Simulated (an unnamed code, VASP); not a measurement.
**One calculation of Na4H, two programs**

```
Na H
1.0
     7.26651    0.00000    0.00000
    -2.42217    6.85093    0.00000
     0.00000    0.00000   20.96654
Na H
8 2
Direct
  0.25000 0.25000 0.19078
  0.25000 0.75000 0.19078
  0.75000 0.25000 0.19078
  0.75000 0.75000 0.19078
  0.00000 0.00000 0.33227
  0.00000 0.50000 0.33227
  0.50000 0.00000 0.33227
  0.50000 0.50000 0.33227
  0.12194 0.33333 0.45628
  0.21139 0.33333 0.45628
```

Alike in both runs: task single point; functional PBE; k mesh 4 × 4 × 1; occupations gaussian, width 0.1 eV; no spin polarisation.

```csv
,VASP,unnamed code
version,VASP 6.6.1,unnamed code
potentials or method,"VASP PAW PBE potentials, release 64 (Na_pv, H)","scalar-relativistic, plane waves, PAW"
plane-wave cutoff (eV),400,420
valence electrons in the cell,58,74
```

```csv
,VASP,unnamed code,unnamed code less VASP
gap on the k mesh at the Fermi level (eV),none,none,-
rms of the force components (eV/Å),1.264,1.257,-0.0066
```

Atom by atom the forces differ by 0.007 eV/Å (rms over components). A gap of «none» marks a metal or a gap that the smearing closes. VASP's potentials hold 58 valence electrons a cell and the unnamed code's 74, so a difference there can come from the potentials and not from the codes.

Run times:

|  | VASP | unnamed code |
| --- | --- | --- |
| wall time | not given | 24 s |
| run on | 1 core | 1 thread |
| processor | AMD EPYC 9755 | AMD EPYC 7R43 (Zen 3) |
| launch command | `mpirun -np 1 vasp_std > vasp.out` | `dft run input.yaml --threads 1 --pin off --max-ram 3072MiB --backend cpu --events-out ev --progress --plain --runs-dir out` |

Each run was timed once on a shared host, so it is rough. A time includes anything else that the run computed. The unnamed code was a development build.
